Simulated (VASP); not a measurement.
Input of a VASP 6.6.1 run:

File INCAR:

```
ALGO = Normal
DIPOL = 0.5 0.5 0.500
EDIFF = 1E-6
ENCUT = 420
GGA = PE
GGA_COMPAT = F
IDIPOL = 3
ISIF = 2
ISMEAR = 0
LASPH = T
LCHARG = T
LDIPOL = T
LELF = T
LREAL = F
LVACPOTAV = T
LVHAR = T
LWAVE = F
NBANDS = 11
NELM = 120
NELMDL = -8
PREC = Accurate
SIGMA = 0.02
```

The input KPOINTS:

```
k-points
0
Gamma
  12 12 1
```

Contents of POSCAR:

```
BP
1.0
    3.2210000000      0.0000000000      0.0000000000
   -1.6105000000      2.7894678256      0.0000000000
    0.0000000000      0.0000000000     28.0000000000
B P
1 1
Direct
    0.3333333333      0.6666666667      0.5000000000
    0.6666666667      0.3333333333      0.5000000000
```

Potentials or basis: VASP PAW PBE potentials, release 64 (B, P).

Launch:

```bash
$ cat potpaw_PBE.64/B/POTCAR potpaw_PBE.64/P/POTCAR > POTCAR
$ mpirun -np 1 vasp_std > vasp.out
```

(1) Estimate the band gap on the k mesh.

(2) Estimate the ionisation potential of the upper face.

Answers

(1) 0.91 eV.

(2) 5.14 eV.

The PBE single point behind this (2 atoms in its input) took 36 s on one MPI rank of Intel Xeon 6975P-C (Granite Rapids). The host was shared, so the time is rough.
